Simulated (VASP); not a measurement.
# Si15HC16 (a cell with a defect) in VASP: further runs

Runs on Si15HC16 (a cell with a defect). Level: PBE. Tasks: single point.

Program: VASP 6.6.1. These are calculated values, not measurements. Logs are shortened: lines on timing, memory, paths and dates and some standing lists are left out, and cuts for length are marked.

## 1. The cell of the first run

The cell holds a defect, 32 atoms: a = 6.188 Å, b = 6.188 Å, c = 10.129 Å, α = 90.00°, β = 90.00°, γ = 120.00°.

## 2. Single point, PBE, collinear spin

The input, INCAR:

```
PREC = Accurate
ENCUT = 520
EDIFF = 1E-6
ISMEAR = -1
SIGMA = 0.01
LREAL = Auto
LASPH = True
NELM = 200
ALGO = Normal
ISIF = 2
LWAVE = False
LCHARG = False
ISPIN = 2
MAGMOM = 0 0 0 0 0 0 0 0 0 0 0 0.01 0 0 0 0 0.36 0.01 0.03 0 0 0.01 0.04 0 0 0 0 0.06 0 0.01 0.03 0
LORBIT = 11
NUPDOWN = 1.0
GGA = PE
NBANDS = 88
GGA_COMPAT = False
```

The input, KPOINTS:

```
Automatic mesh
0
Gamma
  1 1 1
```

The input, POSCAR:

```
Si15HC16
1.0
    6.1879230256      0.0000000581      0.0000000000
   -3.0939615631      5.3588985078      0.0000000000
    0.0000000000      0.0000000000     10.1287833594
Si C H
15 16 1
Direct
    0.3354653376      0.1639970301      0.9370043084
    0.0069966844      0.0072527286      0.6879276065
   -0.0034201827     -0.0051672195      0.1877723696
    0.3303767752      0.6582929011      0.9339299637
    0.1548616414      0.8350191962      0.4367802693
   -0.0122875216      0.5005103414      0.6895993616
   -0.0057954364      0.4942282272      0.1887264499
    0.8321875669      0.1628971178      0.9369743311
    0.6404679272      0.2926412747      0.4249756697
    0.4982151813     -0.0064420219      0.6862202588
    0.4923524214     -0.0134383888      0.1832255534
    0.8364871352      0.6685628087      0.9421264450
    0.6863861527      0.8413747840      0.4372623215
    0.5167298793      0.5039409232      0.6898057785
    0.4975072703      0.4956553802      0.1881349772
    0.3408752088      0.1678991540      0.7500356951
    0.1624329133      0.3299179755      0.2354988993
    0.0184057390      0.0270173631      0.5001645575
    0.0019452473      0.0013805458      0.0015300075
    0.3299097549      0.6566021694      0.7437303966
    0.1603301928      0.8271956344      0.2496621389
   -0.0888989799      0.5308494257      0.5130695770
   -0.0015786694      0.4962854866      0.0007054307
    0.8331944153      0.1651090065      0.7490090342
    0.6561739395      0.3192069188      0.2434451545
    0.4866983973     -0.0258439045      0.4999011262
    0.4960654938     -0.0086887151     -0.0024246768
    0.8430255940      0.6776015318      0.7606141754
    0.6637696241      0.8289316262      0.2494741788
    0.6230352051      0.5418171793      0.5136777730
    0.4996713491      0.4976614130      0.0004825293
    0.1308604790      0.2264267401      0.4727483798
```

Potentials or basis: VASP PAW PBE potentials, release 64 (Si, C, H).

The run is started by

```bash
cat potpaw_PBE.64/Si/POTCAR potpaw_PBE.64/C/POTCAR potpaw_PBE.64/H/POTCAR > POTCAR
mpirun -np 1 vasp_gam > vasp.out
```

OUTCAR:

```text
PREC = Accurate
   ENCUT = 520
   EDIFF = 1E-6
   ISMEAR = -1
   LREAL = Auto
   LASPH = True
   NELM = 200
   ISIF = 2
   ISPIN = 2
   LORBIT = 11
   NUPDOWN = 1.0
   GGA = PE

 ion  position               nearest neighbor table
   1  0.335  0.164  0.937-  27 1.89  16 1.89  31 1.90  19 1.90  11 3.07   4 3.07   2 3.08   8 3.08
                            12 3.08  14 3.10  15 3.10  10 3.10   8 3.11  12 3.11   4 3.11   3 3.12
   2  0.007  0.007  0.688-  24 1.88  16 1.90  18 1.90  28 1.91  13 3.07   5 3.07  14 3.07   1 3.08
                             6 3.08   8 3.08  10 3.08  10 3.11   6 3.11  14 3.11
   3  0.997  0.995  0.188-  17 1.86  21 1.88  19 1.89  29 1.89  13 3.02  12 3.04   5 3.04  15 3.09
                             7 3.09  11 3.09  11 3.10   7 3.10  15 3.10   8 3.10   1 3.12
   4  0.330  0.658  0.934-  31 1.89  27 1.90  23 1.90  20 1.93   8 3.07   1 3.07  14 3.08  11 3.08
                             6 3.08  10 3.09  12 3.09  12 3.10   1 3.11   8 3.11  15 3.12   7 3.15
   5  0.155  0.835  0.437-  18 1.88  22 1.89  21 1.90  26 1.90  13 2.92   9 2.92   3 3.04   2 3.07
                             7 3.11   6 3.13  10 3.13  11 3.14
   6  0.988  0.501  0.690-  28 1.87  22 1.88  24 1.90  20 1.92  14 2.93  12 3.08   2 3.08   4 3.08
                            10 3.08   8 3.09  10 3.11   2 3.11   5 3.13
   7  0.994  0.494  0.189-  17 1.84  21 1.89  25 1.89  23 1.90   9 3.06  11 3.07  12 3.07  15 3.08
                             3 3.09   3 3.10   5 3.11   8 3.11  15 3.11  11 3.12   4 3.15
   8  0.832  0.163  0.937-  19 1.89  23 1.90  27 1.90  24 1.90  12 3.07   4 3.07   1 3.08   2 3.08
                            11 3.09   6 3.09   3 3.10  10 3.11   7 3.11   1 3.11   4 3.11  12 3.12
   9  0.640  0.293  0.425-  22 1.82  30 1.83  25 1.84  26 1.87   5 2.92  11 2.95  13 2.95  15 3.04
                             7 3.06  10 3.09
  10  0.498  0.994  0.686-  26 1.89  16 1.89  20 1.90  24 1.90   2 3.08   6 3.08   4 3.09  14 3.09
                             9 3.09  14 3.10   1 3.10   6 3.11   2 3.11   8 3.11  13 3.11   5 3.13
  11  0.492  0.987  0.183-  27 1.88  25 1.88  29 1.89  21 1.90   9 2.95  15 3.05   7 3.07   1 3.07
                             4 3.08   8 3.09   3 3.09   3 3.10   7 3.12  15 3.13   5 3.14
  12  0.836  0.669  0.942-  28 1.84  19 1.88  23 1.89  31 1.90   3 3.04   7 3.07   8 3.07  14 3.08
                             1 3.08   6 3.08  15 3.08   4 3.09   4 3.10   1 3.11   8 3.12
  13  0.686  0.841  0.437-  30 1.86  18 1.89  26 1.90  29 1.91   5 2.92   9 2.95   3 3.02   2 3.07
                            10 3.11  15 3.13  14 3.13
  14  0.517  0.504  0.690-  30 1.88  28 1.89  16 1.90  20 1.90   6 2.93   2 3.07   4 3.08  12 3.08
                            10 3.09   1 3.10  10 3.10   2 3.11  13 3.13
  15  0.498  0.496  0.188-  17 1.86  25 1.88  29 1.89  31 1.90   9 3.04  11 3.05   7 3.08  12 3.08
                             3 3.09   3 3.10   1 3.10   7 3.11   4 3.12  13 3.13  11 3.13
  16  0.341  0.168  0.750-  10 1.89   1 1.89   2 1.90  14 1.90
  17  0.162  0.330  0.235-   7 1.84  15 1.86   3 1.86
  18  0.018  0.027  0.500-  32 1.11   5 1.88  13 1.89   2 1.90
  19  0.002  0.001  0.002-  12 1.88   3 1.89   8 1.89   1 1.90
  20  0.330  0.657  0.744-  10 1.90  14 1.90   6 1.92   4 1.93
  21  0.160  0.827  0.250-   3 1.88   7 1.89   5 1.90  11 1.90
  22  0.911  0.531  0.513-  30 1.82   9 1.82   6 1.88   5 1.89
  23  0.998  0.496  0.001-  12 1.89   8 1.90   4 1.90   7 1.90
  24  0.833  0.165  0.749-   2 1.88   6 1.90   8 1.90  10 1.90
  25  0.656  0.319  0.243-   9 1.84  15 1.88  11 1.88   7 1.89
  26  0.487  0.974  0.500-   9 1.87  10 1.89   5 1.90  13 1.90
  27  0.496  0.991  0.998-  11 1.88   1 1.89   4 1.90   8 1.90
  28  0.843  0.678  0.761-  12 1.84   6 1.87  14 1.89   2 1.91
  29  0.664  0.829  0.249-  11 1.89   3 1.89  15 1.89  13 1.91
  30  0.623  0.542  0.514-  22 1.82   9 1.83  13 1.86  14 1.88
  31  0.500  0.498  0.000-   4 1.89  12 1.90   1 1.90  15 1.90
  32  0.131  0.226  0.473-  18 1.11

  LATTYP: Found a hexagonal cell.
 ALAT       =     6.1879230256
 C/A-ratio  =     1.6368631797

  Lattice vectors:

 A1 = (   6.1879230256,   0.0000000581,   0.0000000000)
 A2 = (  -3.0939615631,   5.3588985078,   0.0000000000)
 A3 = (   0.0000000000,   0.0000000000,  10.1287833594)

Analysis of symmetry for initial positions (statically):
=====================================================================
 Subroutine PRICEL returns:
 Original cell was already a primitive cell.

 Routine SETGRP: Setting up the symmetry group for a
 hexagonal supercell.

 Subroutine GETGRP returns: Found  1 space group operations
 (whereof  1 operations were pure point group operations)
 out of a pool of 24 trial point group operations.

The static configuration has the point symmetry C_1 .

Analysis of symmetry for dynamics (positions and initial velocities):
=====================================================================
 Subroutine PRICEL returns:
 Original cell was already a primitive cell.

 Routine SETGRP: Setting up the symmetry group for a
 hexagonal supercell.

 Subroutine GETGRP returns: Found  1 space group operations
 (whereof  1 operations were pure point group operations)
 out of a pool of 24 trial point group operations.

The dynamic configuration has the point symmetry C_1 .

Analysis of structural, dynamic, and magnetic symmetry:
=====================================================================
 Subroutine PRICEL returns:
 Original cell was already a primitive cell.

 Routine SETGRP: Setting up the symmetry group for a
 hexagonal supercell.
[... 134 lines left out ...]
   ICHARG =      2    charge: 1-file 2-atom 10-const
   ISPIN  =      2    spin polarized calculation?
   LNONCOLLINEAR =      F non collinear calculations
   LSORBIT =      F    spin-orbit coupling
   LASPH  =      T    aspherical Exc in radial PAW
   ENCUT  =  520.0 eV  38.22 Ry    6.18 a.u.  11.51 11.51 18.83*2*pi/ulx,y,z
   NELM   =    200;   NELMIN=  2; NELMDL= -5     # of ELM steps
   EDIFF  = 0.1E-05   stopping-criterion for ELM
   LREAL  =      T    real-space projection
   EDIFFG = 0.1E-04   stopping-criterion for IOM
   NSW    =      0    number of steps for IOM
   IBRION =     -1    ionic relax: 0-MD 1-quasi-New 2-CG
   NFREE  =      0    steps in history (QN), initial steepest desc. (CG)
   ISIF   =      2    stress and relaxation
   ISYM   =      2    0-nonsym 1-usesym 2-fastsym
   POTIM  = 0.5000    time-step for ionic-motion
   TEBEG  =    0.0;   TEEND  =   0.0 temperature during run
   PSTRESS=    0.0 pullay stress
   NELECT =     125.0000    total number of electrons
   NUPDOWN=       1.0000    fix difference up-down
   EMIN   =  10.00;   EMAX   =-10.00  energy-range for DOS
   EFERMI =   0.00;   METHOD = LEGACY
   ISMEAR =    -1;   SIGMA  =   0.01  broadening in eV -4-tet -1-fermi 0-gaus
   EFERMI_NEDOS =   21; number of points for ismear=-14 and -15
   IALGO  =     38    algorithm
   IMIX   =      4    mixing-type and parameters
     AMIX     =   0.40;   BMIX     =  1.00
     AMIX_MAG =   1.60;   BMIX_MAG =  1.00
  volume/ion in A,a.u.               =      10.50        70.83
  Fermi-wavevector in a.u.,A,eV,Ry     =   1.177567  2.225279 18.866707  1.386664
  Thomas-Fermi vector in A             =   2.313911
   LORBIT       =     11    0 simple, 1 ext, 2 COOP (PROOUT), +10 PAW based schemes
   GGA     = PE    functional components
   LHFCALC =     F    Hartree Fock is set to
   AEXX    =    0.0000 exact exchange contribution
   IVDW    =     0    specifies the selected vdW correction
   LEPSILON=     F    determine dielectric tensor
   LRPA    =     F    only Hartree local field effects (RPA)
 spin polarized calculation
  energy-cutoff  :      520.00
  volume of cell :      335.88
 maximum number of plane-waves:      4519
 NGX is ok and might be reduce to    48

 number of electron     125.0000000 magnetization       0.9999956

 Free energy of the ion-electron system (eV)
  ---------------------------------------------------
  ext. energy  EPLUGINS =         0.00000000
  ---------------------------------------------------
  free energy    TOTEN  =      -217.36197098 eV

  energy without entropy =     -217.36197098  energy(sigma->0) =     -217.36197098

 E-fermi :   7.8817     XC(G=0): -11.0171

 val. band max:        7.7657735759   @ k =   0.0000   0.0000   0.0000
 cond. band min:       8.5850203682   @ k =   0.0000   0.0000   0.0000
 fundamental gap:      0.8192467923
 Fermi energy:         8.0450173836

 spin component 1

 k-point     1 :       0.0000    0.0000    0.0000
  band No.  band energies     occupation
      1      -7.8347      1.00000
      2      -6.8063      1.00000
      3      -6.5467      1.00000
      4      -4.9204      1.00000
      5      -4.4969      1.00000
      6      -4.3424      1.00000
[... 66 lines left out ...]
     73      11.9931      0.00000
     74      12.3315      0.00000
 Fermi energy:         7.8816672789

 spin component 2

 k-point     1 :       0.0000    0.0000    0.0000
  band No.  band energies     occupation
      1      -7.8051      1.00000
      2      -6.7703      1.00000
      3      -6.5097      1.00000
      4      -4.8967      1.00000
      5      -4.4674      1.00000
      6      -4.2888      1.00000
[... 66 lines left out ...]
     73      12.0093      0.00000
     74      12.3503      0.00000
 [bands above 74 left out]

------------------------ aborting loop because EDIFF is reached ----------------------------------------

  FORCE on cell =-STRESS in cart. coord.  units (eV):
  Direction    XX          YY          ZZ          XY          YZ          ZX
  --------------------------------------------------------------------------------------
  -------------------------------------------------------------------------------------
  Total       11.5541567     19.4527464     -3.4905397     -0.5515102      3.3387727      0.4309285
  in kB       55.1151655     92.7926948    -16.6504296     -2.6307916     15.9264768      2.0555973
  external PRESSURE =      43.7524769 kB  Pullay stress =       0.0000000 kB

 VOLUME and BASIS-vectors are now :
 -----------------------------------------------------------------------------
  energy-cutoff  :      520.00
  volume of cell :      335.88
      direct lattice vectors                 reciprocal lattice vectors
     6.187923026  0.000000058  0.000000000     0.161605112  0.093302757  0.000000000
    -3.093961563  5.358898508  0.000000000    -0.000000002  0.186605511  0.000000000
     0.000000000  0.000000000 10.128783359     0.000000000  0.000000000  0.098728541

 POSITION                                       TOTAL-FORCE (eV/Angst)
 -----------------------------------------------------------------------------------
      1.56843      0.87884      9.49071        -0.196785      0.084562      0.583878
      0.02086      0.03887      6.96787         0.100186      0.118603      0.719640
      3.08878      5.33121      1.90191        -0.087319      0.533849      0.516960
      0.00761      3.52772      9.45957        -0.088945      0.037815      0.676109
     -1.62525      4.47478      4.42405         0.246011     -0.289938      0.004292
      4.56333      2.68218      6.98480         0.391548     -0.094933      0.519341
[... 24 lines left out ...]
      1.55218      2.66692      0.00489         0.194507     -0.009664     -0.493657
      0.10920      1.21340      4.78837        -0.253687     -0.548691      0.131038
 -----------------------------------------------------------------------------------
    total drift:                                0.000856      0.039798      0.003394

  FREE ENERGIE OF THE ION-ELECTRON SYSTEM (eV)
  ---------------------------------------------------
  free  energy   TOTEN  =      -217.3619709781 eV

  energy  without entropy=     -217.3619709781  energy(sigma->0) =     -217.36197098

 total charge

# of ion       s       p       d       tot
------------------------------------------
    1        0.670   0.982   0.000   1.652
    2        0.670   0.974   0.000   1.644
    3        0.667   0.997   0.000   1.664
    4        0.672   0.972   0.000   1.644
    5        0.684   0.983   0.000   1.667
    6        0.671   0.980   0.000   1.651
[... 24 lines left out ...]
   31        0.783   1.779   0.000   2.562
   32        0.617   0.049   0.000   0.666
--------------------------------------------------
tot         23.453  42.977   0.000  66.430

 magnetization (x)

# of ion       s       p       d       tot
------------------------------------------
    1       -0.000  -0.001   0.000  -0.001
    2       -0.000   0.001   0.000   0.001
    3       -0.003  -0.004   0.000  -0.007
    4       -0.000  -0.000   0.000  -0.001
    5       -0.000  -0.001   0.000  -0.001
    6        0.001  -0.001   0.000   0.000
[... 24 lines left out ...]
   31        0.002   0.024   0.000   0.026
   32        0.002   0.001   0.000   0.003
--------------------------------------------------
tot          0.033   0.455   0.000   0.488
```

Wall time 2.1 min (1 thread of Intel Xeon 8481C, shared host); peak memory 0.54 GiB.

What came out:

```
Free energy                                           : -217.3620 eV
Pressure                                              : 4.4 GPa
Largest force                                         : 1.768 eV/Å
Net moment                                            : 1.00 μB per cell
Site moments                                          : Si -0.00, +0.00, -0.01, +0.01 (each value once); C +0.00, +0.31, +0.02, +0.03, +0.01, -0.00, +0.05 (each value once); H +0.00 μB
Valence electrons inside the program's atomic spheres : Si 1.65, 1.64, 1.66, 1.67, 1.72, 1.69 (each value once); C 2.57, 2.50, 2.58, 2.54, 2.47, 2.56, 2.60, 2.59, 2.48 (each value once); H 0.67
```

Forces in eV/Å, atoms in the order of the input:
```
Si  -0.197  0.085  0.584
Si   0.100  0.119  0.720
Si  -0.087  0.534  0.517
Si  -0.089  0.038  0.676
Si   0.246 -0.290  0.004
Si   0.392 -0.095  0.519
Si   0.419 -0.199  0.449
Si  -0.029  0.051  0.526
Si   0.201  0.779  0.351
Si   0.121  0.075  0.672
Si  -0.124  0.143  0.566
Si  -0.128 -0.039  0.692
Si  -0.444  0.113 -0.256
Si  -0.077 -0.124  0.666
Si  -0.616 -0.257  0.460
C   -0.007  0.063 -0.693
C    0.178  0.095 -1.757
C    0.024  0.444 -0.122
C    0.064  0.047 -0.399
C   -0.148 -0.104 -0.683
C   -0.048 -0.205 -0.157
C   -1.051  0.535  0.022
C   -0.023 -0.045 -0.463
C   -0.335 -0.009 -0.521
C    0.070 -0.171 -0.168
C    0.058 -0.643 -0.905
C    0.128 -0.066 -0.575
C   -0.239  0.257 -0.369
C    0.423 -0.180 -0.055
C    1.279 -0.393  0.063
C    0.195 -0.010 -0.494
H   -0.254 -0.549  0.131
```

Caveat: the k points lie up to 1.17 Å⁻¹ apart, too coarse for converged energies, forces and pressures; the total moment is fixed, so each spin has its own Fermi level and the state may be an excited one.

## 3. Single point, PBE

The input, INCAR:

```
PREC = Accurate
ENCUT = 520
EDIFF = 1E-6
ISMEAR = -1
SIGMA = 0.01
LREAL = Auto
LASPH = T
NELM = 120
ALGO = Normal
ISIF = 2
LWAVE = F
LCHARG = F
GGA = PE
NELECT = 126.0
NBANDS = 84
GGA_COMPAT = F
```

The input, KPOINTS:

```
regular mesh
0
Gamma
  1 1 1
```

The input, POSCAR:

```
Si15HC16
1.0
    6.1879230256      0.0000000581      0.0000000000
   -3.0939615631      5.3588985078      0.0000000000
    0.0000000000      0.0000000000     10.1287833594
Si C H
15 16 1
Direct
    0.3353461373      0.1662260460      0.9374441070
    0.0013107544     -0.0047762396      0.6872514441
    0.0027665588      0.0103313325      0.1900402300
    0.3325274160      0.6628358667      0.9365267625
    0.1627794202      0.8316005281      0.4353740724
   -0.0041160810      0.4947725696      0.6860676123
    0.0003261960      0.4989060690      0.1903780656
    0.8354222334      0.1660728139      0.9377597810
    0.6534668289      0.3212479419      0.4317718895
    0.4991905923     -0.0045711412      0.6858421648
    0.4974335538     -0.0015357177      0.1865754326
    0.8367077235      0.6676839869      0.9392636578
    0.6727216344      0.8345782613      0.4371304610
    0.5036252098      0.4970251411      0.6856889668
    0.4922332984      0.4993769250      0.1900821364
    0.3362853939      0.1634469626      0.7501283874
    0.1646892302      0.3398916003      0.2438142088
    0.0034986203     -0.0008177619      0.5028310242
    0.0022276029      0.0010376566      0.0008991177
    0.3326818477      0.6602683640      0.7477444501
    0.1633928847      0.8362146647      0.2487266231
   -0.0314321326      0.5099863348      0.5024973367
   -0.0003561763      0.5005850724      0.0004388114
    0.8338264051      0.1611983633      0.7495389264
    0.6611538585      0.3324023759      0.2466595683
    0.4956564546     -0.0075039590      0.5000851844
    0.4996852086     -0.0023666250     -0.0006534855
    0.8365293115      0.6645744727      0.7542534698
    0.6661156460      0.8365258465      0.2489479504
    0.5369148213      0.5152656294      0.5051759751
    0.5018975992      0.5008410744     -0.0000919517
    0.1205849121      0.1988207452      0.4731684141
```

Potentials or basis: VASP PAW PBE potentials, release 64 (Si, C, H).

The run is started by

```bash
cat potpaw_PBE.64/Si/POTCAR potpaw_PBE.64/C/POTCAR potpaw_PBE.64/H/POTCAR > POTCAR
mpirun -np 1 vasp_gam > vasp.out
```

It took 2 min on 1 thread of Intel Xeon 8481C, shared host; peak memory 0.42 GiB.

Results (log left out):

```yaml
Free_energy: -207.2610 eV
Largest_force: 2.150 eV/Å
```

Forces on the atoms (eV/Å):
```
Si  -0.257  0.141  0.707
Si   0.081  0.030  0.822
Si  -0.114  0.857  0.351
Si  -0.050 -0.040  0.718
Si   0.485 -0.175 -0.426
Si   0.083 -0.022  0.653
Si   0.548 -0.300  0.303
Si   0.050  0.076  0.630
Si   0.415 -0.356 -0.447
Si   0.131 -0.029  0.665
Si  -0.138  0.140  0.630
Si  -0.166  0.029  0.471
Si  -0.678  0.227 -0.722
Si   0.179  0.000  0.962
Si  -0.735 -0.308  0.322
C   -0.209  0.051 -0.688
C    0.208 -0.359 -2.110
C    0.234  0.918  0.056
C    0.036 -0.211 -0.588
C   -0.239 -0.057 -0.709
C    0.265 -0.098  0.138
C   -1.430  0.725  0.586
C   -0.107  0.053 -0.550
C   -0.119  0.073 -0.605
C    0.099 -0.301  0.043
C   -0.051 -0.451 -0.714
C    0.108 -0.056 -0.548
C   -0.230  0.060 -0.366
C    0.226 -0.100  0.235
C    1.673  0.789  0.581
C    0.237  0.080 -0.495
H   -0.537 -1.386  0.094
```

Levels at points of the mesh, in eV from the Fermi level:
```tsv
k point	band 60	band 61	band 62	band 63	band 64	band 65	band 66	band 67
(0.00, 0.00, 0.00)	-1.50	-1.05	-0.95	-0.05	0.05	1.11	1.14	1.18
```

Caveat: the k points lie up to 1.17 Å⁻¹ apart, too coarse for converged energies, forces and pressures; the cell carries a net charge on a neutralising background, which shifts energy and pressure; the cell is charged against a uniform background, so pressure and absolute levels hang on convention.
